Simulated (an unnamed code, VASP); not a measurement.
One calculation of Ge, two programs

Contents of INCAR:

```
PREC = Accurate
ENCUT = 520
EDIFF = 1E-6
ISMEAR = 0
SIGMA = 0.15
LREAL = False
LASPH = True
NELM = 100
ALGO = Normal
ISIF = 2
LWAVE = False
LCHARG = False
GGA = PE
NBANDS = 51
```

File KPOINTS:

```
regular mesh
0
Gamma
  12 12 5
```

File POSCAR:

```
Ge
1.0
    2.8805347711     -2.8805347711      0.0000000000
    2.8805347711      0.0000000000     -2.8805347711
    8.9616637324      4.1607724472      4.1607724472
Ge
6
Direct
    0.3657592593      0.3657592593      0.5416333333
    0.8842777778     -0.1157222222      0.2083000000
   -0.1527592593     -0.1527592593      0.8749666667
    0.2268703704      0.2268703704      0.7916333333
    0.7453888889     -0.2546111111      0.4583000000
    0.2639074074      0.2639074074      0.1249666667
```

Input for the unnamed code:

```yaml
crystal:
  lattice:
    - [2.8805347711, -2.8805347711, 0.0]
    - [2.8805347711, 0.0, -2.8805347711]
    - [8.9616637324, 4.1607724472, 4.1607724472]
  atoms:
    - { symbol: Ge, position: [0.3657592593, 0.3657592593, 0.5416333333] }
    - { symbol: Ge, position: [0.8842777778, -0.1157222222, 0.2083] }
    - { symbol: Ge, position: [-0.1527592593, -0.1527592593, 0.8749666667] }
    - { symbol: Ge, position: [0.2268703704, 0.2268703704, 0.7916333333] }
    - { symbol: Ge, position: [0.7453888889, -0.2546111111, 0.4583] }
    - { symbol: Ge, position: [0.2639074074, 0.2639074074, 0.1249666667] }
basis:
  ecutwfc: 420
kpoints:
  mp_grid: { grid: [12, 12, 5] }
hamiltonian:
  xc: pbe
scf:
  occupations: { method: gaussian, width: 0.15 }
output:
  forces: true
  stress: true
  eigenvalues: true
```

Alike in both runs: task single point; functional PBE; k mesh 12 × 12 × 5; occupations gaussian, width 0.15 eV; no spin polarisation.

```csv
,VASP,unnamed code
version,VASP 6.6.1,unnamed code
potentials or method,"VASP PAW PBE potentials, release 64 (Ge_d)","scalar-relativistic, plane waves, PAW"
plane-wave cutoff (eV),520,420
valence electrons in the cell,84,84
```

The unnamed code gave:

- gap on the k mesh at the Fermi level (eV): none
- pressure (GPa): -0.3
- traceless stress, the component that is largest in VASP (GPa): 0.94
- rms of the force components (eV/Å): 0.174

Question: What did VASP give for the same quantities?

Answer: gap on the k mesh at the Fermi level (eV): none; pressure (GPa): -0.3; traceless stress, the component that is largest in VASP (GPa): 0.95; rms of the force components (eV/Å): 0.175.

Atom by atom the forces differ by 0.001 eV/Å (rms over components). A gap of «none» marks a metal or a gap that the smearing closes.

Time and hardware:

- unnamed code: 36 s of wall time on 2 threads of an Arm Neoverse V2, started by `dft run input.yaml --threads 2 --pin off --max-ram 4096MiB --backend cpu --events-out ev --progress --plain --runs-dir out`.

Each run was timed once on a shared host, so it is rough. A run may also have computed things that aren't shown. The unnamed code was a development build. These times show the scale of the cost.
